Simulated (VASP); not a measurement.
HfO2:

```
Hf O
1.0
     0.00000    2.55750    2.55750
     2.55750    0.00000    2.55750
     2.55750    2.55750    0.00000
Hf O
1 2
Direct
  0.00000 0.00000 0.00000
  0.75000 0.75000 0.75000
  0.25000 0.25000 0.25000
```

Base run:

```yaml
Program: VASP 6.6.1
Functional: SVWN5
Potentials_or_basis: VASP PAW PBE potentials, release 64 (Hf_pv, O)
Cutoff: 520 eV
k_mesh: 9 × 9 × 9
Occupations: fermi-dirac, width 0.05 eV
Spin: no spin polarisation
```

Its results: band gap on the k mesh 3.63 eV, indirect (least direct gap 3.74 eV); pressure -19.8 GPa.

**Question.** The run is repeated on the same cell with these changes: functional from SVWN5 to PBE; dispersion from none to D4. What comes out?

**Answer.** Band gap on the k mesh 3.84 eV, indirect (least direct gap 3.95 eV); pressure -9.2 GPa.

Several settings changed at once, so the effect can't be laid on one alone.

Caveats: spin-orbit coupling is left out, which moves the levels of the heavy elements; the PAW data sets were made with another functional, which shifts forces and pressure a little (some runs).

A k mesh can miss the band edges.

Wall time of the runs with 3 atoms in the input: SVWN5 single point, 10 s on one MPI rank of Intel Xeon 6975P-C (Granite Rapids); PBE+D4 single point, 50 s on one MPI rank of AMD EPYC 7571. The times give a sense of scale, and aren't a controlled comparison. The hosts were shared with other jobs, which can slow a run.
